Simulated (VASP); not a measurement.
# WSe2 in VASP: single point with LDA

Aim: the single point of WSe2 with LDA.

Everything below comes from runs of VASP 6.6.1. Logs are shortened: lines on timing, memory, paths and dates and some standing lists are left out, and cuts for length are marked.

## Step 1: The cell of the first run

The cell holds a slab with vacuum, 3 atoms: a = 3.283 Å, b = 3.283 Å, c = 24.220 Å, α = 90.00°, β = 90.00°, γ = 120.00°.

## Step 2: Single point, LDA

File INCAR:

```
  PREC = Accurate
  ENCUT = 400
  EDIFF = 1E-6
  ISMEAR = 0
  SIGMA = 0.04
  LREAL = False
  LASPH = True
  NELM = 120
  ALGO = Normal
  ISIF = 2
  LWAVE = False
  LCHARG = False
  LDIPOL = True
  IDIPOL = 3
  DIPOL = 0.5 0.5 0.384
  GGA = CA
  NBANDS = 20
  GGA_COMPAT = False
  NELMDL = -8
```

File KPOINTS:

```
Automatic mesh
0
Gamma
  12 12 1
```

File POSCAR:

```
WSe2
1.0
    3.2831601540      0.0000000000      0.0000000000
   -1.6415800770      2.8433000980      0.0000000000
    0.0000000000      0.0000000000     24.2200000000
Se W
2 1
Direct
    0.6666666667      0.3333333333      0.3153175050
    0.6666666667      0.3333333333      0.4517135065
    0.3333333333      0.6666666667      0.3835705104
```

Potentials or basis: VASP PAW LDA potentials, release 64 (Se, W_sv).

Started as:

```console
$ cat potpaw_LDA.64/Se/POTCAR potpaw_LDA.64/W_sv/POTCAR > POTCAR
$ mpirun -np 1 vasp_std > vasp.out
```

OUTCAR:

```text
PREC = Accurate
   ENCUT = 400
   EDIFF = 1E-6
   ISMEAR = 0
   LREAL = False
   LASPH = True
   NELM = 120
   ISIF = 2
   GGA = CA
   NELMDL = -8

 ion  position               nearest neighbor table
   1  0.667  0.333  0.315-   3 2.52   3 2.52   3 2.52
   2  0.667  0.333  0.452-   3 2.51   3 2.51   3 2.51
   3  0.333  0.667  0.384-   2 2.51   2 2.51   2 2.51   1 2.52   1 2.52   1 2.52

  LATTYP: Found a hexagonal cell.
 ALAT       =     3.2831601540
 C/A-ratio  =     7.3770388479

  Lattice vectors:

 A1 = (   3.2831601540,   0.0000000000,   0.0000000000)
 A2 = (  -1.6415800770,   2.8433000980,   0.0000000000)
 A3 = (   0.0000000000,   0.0000000000,  24.2200000000)

Analysis of symmetry for initial positions (statically):
=====================================================================
 Subroutine PRICEL returns:
 Original cell was already a primitive cell.

 Routine SETGRP: Setting up the symmetry group for a
 hexagonal supercell.

 Subroutine GETGRP returns: Found  6 space group operations
 (whereof  6 operations were pure point group operations)
 out of a pool of 24 trial point group operations.

The static configuration has the point symmetry C_3v.

Analysis of symmetry for dynamics (positions and initial velocities):
=====================================================================
 Subroutine PRICEL returns:
 Original cell was already a primitive cell.

 Routine SETGRP: Setting up the symmetry group for a
 hexagonal supercell.

 Subroutine GETGRP returns: Found  6 space group operations
 (whereof  6 operations were pure point group operations)
 out of a pool of 24 trial point group operations.

The dynamic configuration has the point symmetry C_3v.

 Subroutine INISYM returns: Found  6 space group operations
 (whereof  6 operations are pure point group operations),
 and found     1 'primitive' translations

----------------------------------------------------------------------------------------

                                     Primitive cell

  volume of cell :     226.0939

  direct lattice vectors                    reciprocal lattice vectors
     3.283160154  0.000000000  0.000000000     0.304584593  0.175851997  0.000000000
    -1.641580077  2.843300098  0.000000000     0.000000000  0.351703994  0.000000000
     0.000000000  0.000000000 24.220000000     0.000000000  0.000000000  0.041288192

  length of vectors
     3.283160154  3.283160154 24.220000000     0.351703994  0.351703994  0.041288192

[... 82 lines left out ...]
   ISIF   =      2    stress and relaxation
   ISYM   =      2    0-nonsym 1-usesym 2-fastsym
   POTIM  = 0.5000    time-step for ionic-motion
   TEBEG  =    0.0;   TEEND  =   0.0 temperature during run
   PSTRESS=    0.0 pullay stress
   NELECT =      26.0000    total number of electrons
   NUPDOWN=      -1.0000    fix difference up-down
   EMIN   =  10.00;   EMAX   =-10.00  energy-range for DOS
   EFERMI =   0.00;   METHOD = LEGACY
   ISMEAR =     0;   SIGMA  =   0.04  broadening in eV -4-tet -1-fermi 0-gaus
   EFERMI_NEDOS =   21; number of points for ismear=-14 and -15
   IALGO  =     38    algorithm
   IMIX   =      4    mixing-type and parameters
     AMIX     =   0.40;   BMIX     =  1.00
     AMIX_MAG =   1.60;   BMIX_MAG =  1.00
  volume/ion in A,a.u.               =      75.36       508.59
  Fermi-wavevector in a.u.,A,eV,Ry     =   0.796104  1.504418  8.623115  0.633781
  Thomas-Fermi vector in A             =   1.902562
   LORBIT       =      0    0 simple, 1 ext, 2 COOP (PROOUT), +10 PAW based schemes
   GGA     = CA    functional components
   LHFCALC =     F    Hartree Fock is set to
   AEXX    =    0.0000 exact exchange contribution
   IVDW    =     0    specifies the selected vdW correction
   LEPSILON=     F    determine dielectric tensor
   LRPA    =     F    only Hartree local field effects (RPA)
 non-spin polarized calculation
 Gauss-broadening in eV      SIGMA  =   0.04
  energy-cutoff  :      400.00
  volume of cell :      226.09
 maximum number of plane-waves:      4171
 NGX is ok and might be reduce to    24
   NGX = 11   NGY = 11   NGZ = 79

 dipolmoment           0.000000      0.000000     -0.000051 electrons x Angstroem

 number of electron      25.9999997 magnetization

 dipolmoment           0.000000      0.000000      0.000136 electrons x Angstroem

 Free energy of the ion-electron system (eV)
  ---------------------------------------------------
  ext. energy  EPLUGINS =         0.00000000
  ---------------------------------------------------
  free energy    TOTEN  =       -24.11596735 eV

  energy without entropy =      -24.11596735  energy(sigma->0) =      -24.11596735

 E-fermi :  -2.1604     XC(G=0):  -3.3871

 val. band max:       -2.3772747184   @ k =   0.3333   0.3333   0.0000
 cond. band min:      -0.7767370363   @ k =   0.3333   0.3333   0.0000
 fundamental gap:      1.6005376822
 Fermi energy:        -2.1604314959

 k-point     1 :       0.0000    0.0000    0.0000
  band No.  band energies     occupation
      1     -75.8878      2.00000
      2     -40.4110      2.00000
      3     -40.2709      2.00000
      4     -40.2709      2.00000
      5     -17.2397      2.00000
      6     -15.8901      2.00000
[... 426 lines left out ...]
     19       4.1594      0.00000
     20       6.3131      0.00000

------------------------ aborting loop because EDIFF is reached ----------------------------------------

 vacuum level on the upper side and lower side of the slab       (xc-potential included)        -0.009        -0.011

  FORCE on cell =-STRESS in cart. coord.  units (eV):
  Direction    XX          YY          ZZ          XY          YZ          ZX
  --------------------------------------------------------------------------------------
  -------------------------------------------------------------------------------------
  Total       -0.7470275     -0.7470275      0.2741973      0.0000000     -0.0000000     -0.0000000
  in kB       -5.2936873     -5.2936873      1.9430539      0.0000000     -0.0000000     -0.0000000
  external PRESSURE =      -2.8814403 kB  Pullay stress =       0.0000000 kB

 VOLUME and BASIS-vectors are now :
 -----------------------------------------------------------------------------
  energy-cutoff  :      400.00
  volume of cell :      226.09
      direct lattice vectors                 reciprocal lattice vectors
     3.283160154  0.000000000  0.000000000     0.304584593  0.175851997  0.000000000
    -1.641580077  2.843300098  0.000000000     0.000000000  0.351703994  0.000000000
     0.000000000  0.000000000 24.220000000     0.000000000  0.000000000  0.041288192

 POSITION                                       TOTAL-FORCE (eV/Angst)
 -----------------------------------------------------------------------------------
      1.64158      0.94777      7.63699         0.000000      0.000000     -0.070653
      1.64158      0.94777     10.94050         0.000000      0.000000      0.110950
     -0.00000      1.89553      9.29008        -0.000000     -0.000000     -0.040297
 -----------------------------------------------------------------------------------
    total drift:                               -0.000000      0.000000     -0.000083

  FREE ENERGIE OF THE ION-ELECTRON SYSTEM (eV)
  ---------------------------------------------------
  free  energy   TOTEN  =       -24.1159673528 eV

  energy  without entropy=      -24.1159673528  energy(sigma->0) =      -24.11596735

 vacuum level on the upper side and lower side of the slab         2.990         2.990
```

OSZICAR:

```text
N       E                     dE             d eps       ncg     rms          rms(c)
DAV:   1     0.153269970433E+03    0.15327E+03   -0.11972E+04   920   0.828E+02
DAV:   2    -0.114143590960E+02   -0.16468E+03   -0.16051E+03  1028   0.208E+02
DAV:   3    -0.249291176436E+02   -0.13515E+02   -0.13437E+02  1080   0.588E+01
[... 17 lines left out ...]
DAV:  21    -0.241159536911E+02   -0.21469E-04   -0.49794E-07   740   0.214E-03    0.113E-03
DAV:  22    -0.241159617316E+02   -0.80406E-05   -0.28520E-07   776   0.157E-03    0.825E-04
DAV:  23    -0.241159658234E+02   -0.40918E-05   -0.10771E-07   676   0.802E-04    0.479E-04
DAV:  24    -0.241159669980E+02   -0.11745E-05   -0.29984E-08   584   0.407E-04    0.213E-04
DAV:  25    -0.241159673528E+02   -0.35488E-06   -0.63832E-09   532   0.228E-04
   1 F= -.24115967E+02 E0= -.24115967E+02  d E =-.540825E-16
```

stdout:

```text
POSCAR found type information on POSCAR SeW
 POSCAR found :  2 types and       3 ions
 scaLAPACK will be used
 LDA part: xc-table for (Slater(with rela. corr.)+CA(PZ))
 , standard interpolation
 POSCAR, INCAR and KPOINTS ok, starting setup
 FFT: planning ... GRIDC
 FFT: planning ... GRID_SOFT
 FFT: planning ... GRID
 WAVECAR not read
 entering main loop
```

Wall time 1.8 min (1 thread of AMD EPYC 7R43 (Zen 3), shared host); peak memory 0.22 GiB.

What came out:

- Free energy: -24.1160 eV
- Largest force: 0.111 eV/Å
- Band gap on the k mesh: 1.60 eV

Forces in eV/Å, atoms in the order of the input:
```
Se   0.000  0.000 -0.071
Se   0.000  0.000  0.111
W    0.000  0.000 -0.040
```

Caveat: spin-orbit coupling is left out, which moves the levels of the heavy elements.
